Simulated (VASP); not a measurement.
# TaSe2 in VASP: single point with PBEsol

Aim: the single point of TaSe2 with PBEsol.

Everything below comes from runs of VASP 6.6.1. Logs are shortened: lines on timing, memory, paths and dates and some standing lists are left out, and cuts for length are marked.

## Step 1: The cell of the first run

The cell holds a slab with vacuum, 3 atoms: a = 3.382 Å, b = 3.382 Å, c = 21.540 Å, α = 90.00°, β = 90.00°, γ = 120.00°.

## Step 2: Single point, PBEsol

File INCAR:

```
  PREC = Accurate
  ENCUT = 400
  EDIFF = 1E-6
  ISMEAR = 0
  SIGMA = 0.04
  LREAL = False
  LASPH = True
  NELM = 120
  ALGO = Normal
  ISIF = 2
  LWAVE = False
  LCHARG = False
  LDIPOL = True
  IDIPOL = 3
  DIPOL = 0.5 0.5 0.427
  GGA = PS
  NBANDS = 18
  GGA_COMPAT = False
  NELMDL = -8
```

File KPOINTS:

```
Automatic mesh
0
Gamma
  12 12 1
```

File POSCAR:

```
TaSe2
1.0
    3.3815271938      0.0000000000      0.0000000000
   -1.6907635969      2.9284884534      0.0000000000
    0.0000000000      0.0000000000     21.5400000000
Se Ta
2 1
Direct
    0.6666666667      0.3333333333      0.3489822996
    0.6666666667      0.3333333333      0.5046853439
    0.3333333333      0.6666666667      0.4269819564
```

Potentials or basis: VASP PAW PBE potentials, release 64 (Se, Ta_pv).

The run is started by

```bash
> cat potpaw_PBE.64/Se/POTCAR potpaw_PBE.64/Ta_pv/POTCAR > POTCAR
> mpirun -np 1 vasp_std > vasp.out
```

OUTCAR:

```text
PREC = Accurate
   ENCUT = 400
   EDIFF = 1E-6
   ISMEAR = 0
   LREAL = False
   LASPH = True
   NELM = 120
   ISIF = 2
   GGA = PS
   NELMDL = -8

 ion  position               nearest neighbor table
   1  0.667  0.333  0.349-   3 2.58   3 2.58   3 2.58
   2  0.667  0.333  0.505-   3 2.57   3 2.57   3 2.57
   3  0.333  0.667  0.427-   2 2.57   2 2.57   2 2.57   1 2.58   1 2.58   1 2.58

  LATTYP: Found a hexagonal cell.
 ALAT       =     3.3815271938
 C/A-ratio  =     6.3699029360

  Lattice vectors:

 A1 = (   3.3815271938,   0.0000000000,   0.0000000000)
 A2 = (  -1.6907635969,   2.9284884534,   0.0000000000)
 A3 = (   0.0000000000,   0.0000000000,  21.5400000000)

Analysis of symmetry for initial positions (statically):
=====================================================================
 Subroutine PRICEL returns:
 Original cell was already a primitive cell.

 Routine SETGRP: Setting up the symmetry group for a
 hexagonal supercell.

 Subroutine GETGRP returns: Found  6 space group operations
 (whereof  6 operations were pure point group operations)
 out of a pool of 24 trial point group operations.

The static configuration has the point symmetry C_3v.

Analysis of symmetry for dynamics (positions and initial velocities):
=====================================================================
 Subroutine PRICEL returns:
 Original cell was already a primitive cell.

 Routine SETGRP: Setting up the symmetry group for a
 hexagonal supercell.

 Subroutine GETGRP returns: Found  6 space group operations
 (whereof  6 operations were pure point group operations)
 out of a pool of 24 trial point group operations.

The dynamic configuration has the point symmetry C_3v.

 Subroutine INISYM returns: Found  6 space group operations
 (whereof  6 operations are pure point group operations),
 and found     1 'primitive' translations

----------------------------------------------------------------------------------------

                                     Primitive cell

  volume of cell :     213.3055

  direct lattice vectors                    reciprocal lattice vectors
     3.381527194  0.000000000  0.000000000     0.295724370  0.170736545  0.000000000
    -1.690763597  2.928488453  0.000000000     0.000000000  0.341473090  0.000000000
     0.000000000  0.000000000 21.540000000     0.000000000  0.000000000  0.046425255

  length of vectors
     3.381527194  3.381527194 21.540000000     0.341473090  0.341473090  0.046425255

  position of ions in fractional coordinates (direct lattice)
     0.666666667  0.333333333  0.348982300
     0.666666667  0.333333333  0.504685344
     0.333333333  0.666666667  0.426981956

  ion indices of the primitive-cell ions
   primitive index   ion index
                 1           1
                 2           2
                 3           3

----------------------------------------------------------------------------------------

 KPOINTS: Automatic mesh

Automatic generation of k-mesh.
 Grid dimensions read from file:
 generate k-points for:   12   12    1

 Generating k-lattice:

  Cartesian coordinates                     Fractional coordinates (reciprocal lattice)
     0.024643698  0.014228045  0.000000000     0.083333333  0.000000000  0.000000000
     0.000000000  0.028456091  0.000000000     0.000000000  0.083333333  0.000000000
     0.000000000  0.000000000  0.046425255     0.000000000  0.000000000  1.000000000

  Length of vectors
     0.028456091  0.028456091  0.046425255

  Shift w.r.t. Gamma in fractional coordinates (k-lattice)
     0.000000000  0.000000000  0.000000000

 Subroutine IBZKPT returns following result:
 ===========================================

 Found     19 irreducible k-points:

 Following reciprocal coordinates:
            Coordinates               Weight
  0.000000  0.000000  0.000000      1.000000
  0.083333 -0.000000  0.000000      6.000000
  0.166667  0.000000  0.000000      6.000000
  0.250000  0.000000  0.000000      6.000000
  0.333333 -0.000000  0.000000      6.000000
  0.416667 -0.000000  0.000000      6.000000
[... 11 lines left out ...]
  0.333333  0.250000  0.000000     12.000000
  0.333333  0.333333  0.000000      2.000000
   k-points           NKPTS =     19   k-points in BZ     NKDIM =     19   number of bands    NBANDS=     18
   number of dos      NEDOS =    301   number of ions     NIONS =      3
   total plane-waves  NPLWV =  82944
   dimension x,y,z NGX =    24 NGY =   24 NGZ =  144
   dimension x,y,z NGXF=    48 NGYF=   48 NGZF=  288
   ions per type =               2   1
   NGX,Y,Z   is equivalent  to a cutoff of  11.80, 11.80, 11.11 a.u.
   NGXF,Y,Z  is equivalent  to a cutoff of  23.60, 23.60, 22.23 a.u.
 SYSTEM =  unknown system
   PREC   = accura    normal or accurate (medium, high low for compatibility)
   ISTART =      0    job   : 0-new  1-cont  2-samecut
   ICHARG =      2    charge: 1-file 2-atom 10-const
   ISPIN  =      1    spin polarized calculation?
   LNONCOLLINEAR =      F non collinear calculations
   LSORBIT =      F    spin-orbit coupling
   LASPH  =      T    aspherical Exc in radial PAW
   ENCUT  =  400.0 eV  29.40 Ry    5.42 a.u.   5.51  5.51 35.13*2*pi/ulx,y,z
   NELM   =    120;   NELMIN=  2; NELMDL= -8     # of ELM steps
   EDIFF  = 0.1E-05   stopping-criterion for ELM
   LREAL  =      F    real-space projection
   EDIFFG = 0.1E-04   stopping-criterion for IOM
   NSW    =      0    number of steps for IOM
   IBRION =     -1    ionic relax: 0-MD 1-quasi-New 2-CG
   NFREE  =      0    steps in history (QN), initial steepest desc. (CG)
   ISIF   =      2    stress and relaxation
   ISYM   =      2    0-nonsym 1-usesym 2-fastsym
   POTIM  = 0.5000    time-step for ionic-motion
   TEBEG  =    0.0;   TEEND  =   0.0 temperature during run
   PSTRESS=    0.0 pullay stress
   NELECT =      23.0000    total number of electrons
   NUPDOWN=      -1.0000    fix difference up-down
   EMIN   =  10.00;   EMAX   =-10.00  energy-range for DOS
   EFERMI =   0.00;   METHOD = LEGACY
   ISMEAR =     0;   SIGMA  =   0.04  broadening in eV -4-tet -1-fermi 0-gaus
   EFERMI_NEDOS =   21; number of points for ismear=-14 and -15
   IALGO  =     38    algorithm
   IMIX   =      4    mixing-type and parameters
     AMIX     =   0.40;   BMIX     =  1.00
     AMIX_MAG =   1.60;   BMIX_MAG =  1.00
  volume/ion in A,a.u.               =      71.10       479.82
  Fermi-wavevector in a.u.,A,eV,Ry     =   0.779202  1.472478  8.260856  0.607156
  Thomas-Fermi vector in A             =   1.882257
   LORBIT       =      0    0 simple, 1 ext, 2 COOP (PROOUT), +10 PAW based schemes
   GGA     = PS    functional components
   LHFCALC =     F    Hartree Fock is set to
   AEXX    =    0.0000 exact exchange contribution
   IVDW    =     0    specifies the selected vdW correction
   LEPSILON=     F    determine dielectric tensor
   LRPA    =     F    only Hartree local field effects (RPA)
 non-spin polarized calculation
 Gauss-broadening in eV      SIGMA  =   0.04
  energy-cutoff  :      400.00
  volume of cell :      213.31
 maximum number of plane-waves:      3959
 NGX is ok and might be reduce to    24
   NGX = 11   NGY = 11   NGZ = 71

 dipolmoment           0.000000      0.000000      0.000149 electrons x Angstroem

 number of electron      23.0000002 magnetization

 dipolmoment           0.000000      0.000000     -0.000633 electrons x Angstroem

 Free energy of the ion-electron system (eV)
  ---------------------------------------------------
  ext. energy  EPLUGINS =         0.00000000
  ---------------------------------------------------
  free energy    TOTEN  =       -22.66610651 eV

  energy without entropy =      -22.66428788  energy(sigma->0) =      -22.66519720

 E-fermi :  -2.5506     XC(G=0):  -3.6333

 val. band max:       -2.5742747897   @ k =   0.2500   0.1667   0.0000
 cond. band min:      -2.4521182524   @ k =   0.1667   0.0833   0.0000
 fundamental gap:      0.1221565374
 Fermi energy:        -2.5505652227

 k-point     1 :       0.0000    0.0000    0.0000
  band No.  band energies     occupation
      1     -36.9618      2.00000
      2     -36.8485      2.00000
      3     -36.8485      2.00000
      4     -16.7583      2.00000
      5     -15.4945      2.00000
      6      -8.1769      2.00000
[... 10 lines left out ...]
     17       1.8878      0.00000
     18       2.6516      0.00000

 k-point     2 :       0.0833   -0.0000    0.0000
  band No.  band energies     occupation
      1     -36.9582      2.00000
      2     -36.8662      2.00000
      3     -36.8525      2.00000
      4     -16.6615      2.00000
      5     -15.4519      2.00000
      6      -8.0499      2.00000
[... 10 lines left out ...]
     17       2.3508      0.00000
     18       2.7883      0.00000

 k-point     3 :       0.1667    0.0000    0.0000
  band No.  band energies     occupation
      1     -36.9485      2.00000
      2     -36.9142      2.00000
      3     -36.8636      2.00000
      4     -16.3857      2.00000
      5     -15.3307      2.00000
      6      -7.6968      2.00000
[... 10 lines left out ...]
     17       2.9077      0.00000
     18       3.1611      0.00000

 k-point     4 :       0.2500    0.0000    0.0000
  band No.  band energies     occupation
      1     -36.9789      2.00000
      2     -36.9352      2.00000
      3     -36.8786      2.00000
      4     -15.9758      2.00000
      5     -15.1519      2.00000
      6      -7.2551      2.00000
[... 270 lines left out ...]
      4     -14.9999      2.00000
      5     -14.7245      2.00000
      6      -7.4991      2.00000
[... 10 lines left out ...]
     17       4.0536      0.00000
     18       5.0892      0.00000

 k-point    18 :       0.3333    0.2500    0.0000
  band No.  band energies     occupation
      1     -37.0620      2.00000
      2     -36.9828      2.00000
      3     -36.9035      2.00000
      4     -14.7904      2.00000
      5     -14.6314      2.00000
      6      -7.5264      2.00000
[... 10 lines left out ...]
     17       3.5491      0.00000
     18       4.9030      0.00000

 k-point    19 :       0.3333    0.3333    0.0000
  band No.  band energies     occupation
      1     -37.0431      2.00000
      2     -37.0124      2.00000
      3     -36.9017      2.00000
      4     -14.7149      2.00000
      5     -14.5946      2.00000
      6      -7.3190      2.00000
[... 10 lines left out ...]
     17       3.7472      0.00000
     18       4.3188      0.00000

------------------------ aborting loop because EDIFF is reached ----------------------------------------

 vacuum level on the upper side and lower side of the slab       (xc-potential included)        -0.226        -0.215

  FORCE on cell =-STRESS in cart. coord.  units (eV):
  Direction    XX          YY          ZZ          XY          YZ          ZX
  --------------------------------------------------------------------------------------
  -------------------------------------------------------------------------------------
  Total        1.2364516      1.2364516      0.2727515     -0.0000000      0.0000000      0.0000000
  in kB        9.2872171      9.2872171      2.0486873     -0.0000000      0.0000000      0.0000000
  external PRESSURE =       6.8743738 kB  Pullay stress =       0.0000000 kB

 VOLUME and BASIS-vectors are now :
 -----------------------------------------------------------------------------
  energy-cutoff  :      400.00
  volume of cell :      213.31
      direct lattice vectors                 reciprocal lattice vectors
     3.381527194  0.000000000  0.000000000     0.295724370  0.170736545  0.000000000
    -1.690763597  2.928488453  0.000000000     0.000000000  0.341473090  0.000000000
     0.000000000  0.000000000 21.540000000     0.000000000  0.000000000  0.046425255

 POSITION                                       TOTAL-FORCE (eV/Angst)
 -----------------------------------------------------------------------------------
      1.69076      0.97616      7.51708        -0.000000      0.000000     -0.054003
      1.69076      0.97616     10.87092        -0.000000      0.000000      0.124108
     -0.00000      1.95233      9.19719         0.000000     -0.000000     -0.070105
 -----------------------------------------------------------------------------------
    total drift:                                0.000000     -0.000000     -0.000161

  FREE ENERGIE OF THE ION-ELECTRON SYSTEM (eV)
  ---------------------------------------------------
  free  energy   TOTEN  =       -22.6661065138 eV

  energy  without entropy=      -22.6642878839  energy(sigma->0) =      -22.66519720

 vacuum level on the upper side and lower side of the slab         2.680         2.689
```

It took 70 s on 1 thread of Intel Xeon 8481C, shared host; peak memory 0.28 GiB.

Results:

| Property | Result |
| --- | --- |
| Free energy | -22.6661 eV |
| Largest force | 0.124 eV/Å |
| Band gap on the k mesh | zero (an odd number of electrons rules out a gap without spin polarisation) |

Forces on the atoms (eV/Å):
```
Se   0.000  0.000 -0.054
Se   0.000  0.000  0.124
Ta   0.000  0.000 -0.070
```

Caveat: the PAW data sets were made with another functional, which shifts forces and pressure a little; spin-orbit coupling is left out, which moves the levels of the heavy elements; an odd number of electrons without spin polarisation forces a metal; a magnetic or distorted state may lie lower.

The gap in the log of VASP goes by the Fermi energy; the results here count the filled bands.